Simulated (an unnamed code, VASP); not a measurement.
# One calculation of KSi2Sb3, two programs

```
K Si Sb
1.0
     5.45108    0.00000    0.00000
    -2.72554    4.72077    0.00000
     0.00000    0.00000    6.21589
K Si Sb
1 2 3
Direct
  0.00000 0.00000 0.00000
  0.33333 0.66667 0.50000
  0.66667 0.33333 0.50000
  0.00000 0.00000 0.50000
  0.33333 0.66667 0.00000
  0.66667 0.33333 0.00000
```

Alike in both runs: task relaxation of cell and atoms; functional PBE; k mesh 12 × 12 × 6; occupations gaussian, width 0.1 eV; no spin polarisation.

|  | VASP | unnamed code |
| --- | --- | --- |
| version | VASP 6.6.1 | unnamed code |
| potentials or method | VASP PAW PBE potentials, release 64 (K_sv, Si, Sb) | scalar-relativistic, plane waves, PAW |
| plane-wave cutoff (eV) | 600 | 420 |
| valence electrons in the cell | 32 | 62 |

```csv
,VASP,unnamed code,unnamed code less VASP
"gap on the k mesh at the Fermi level, each at its own relaxed structure (eV)",none,none,-
relaxed volume (Å³/atom),26.80,26.81,+0.008
relaxed length of the cell vector where the two differ most in proportion (Å),5.472,5.472,+0.0008
```

A gap of «none» marks a metal or a gap that the smearing closes. VASP's potentials hold 32 valence electrons a cell and the unnamed code's 62, so a difference there can come from the potentials and not from the codes.

Spin-orbit coupling is off throughout.

How long it took:

|  | VASP | unnamed code |
| --- | --- | --- |
| wall time | not given | 169 s |
| run on | 1 core | 1 thread |
| processor | Intel Xeon 8259CL | Intel Xeon at 2.7 GHz |
| launch command | `mpirun -np 1 vasp_std > vasp.out` | `dft run input.yaml --threads 1 --pin off --max-ram 2560MiB --backend cpu --events-out ev --progress --plain --runs-dir out` |

Each time is that of a single run on a host shared with other jobs, which can slow it. The unnamed code's time covers its whole relaxation, of 3 steps. The unnamed code was a development build.
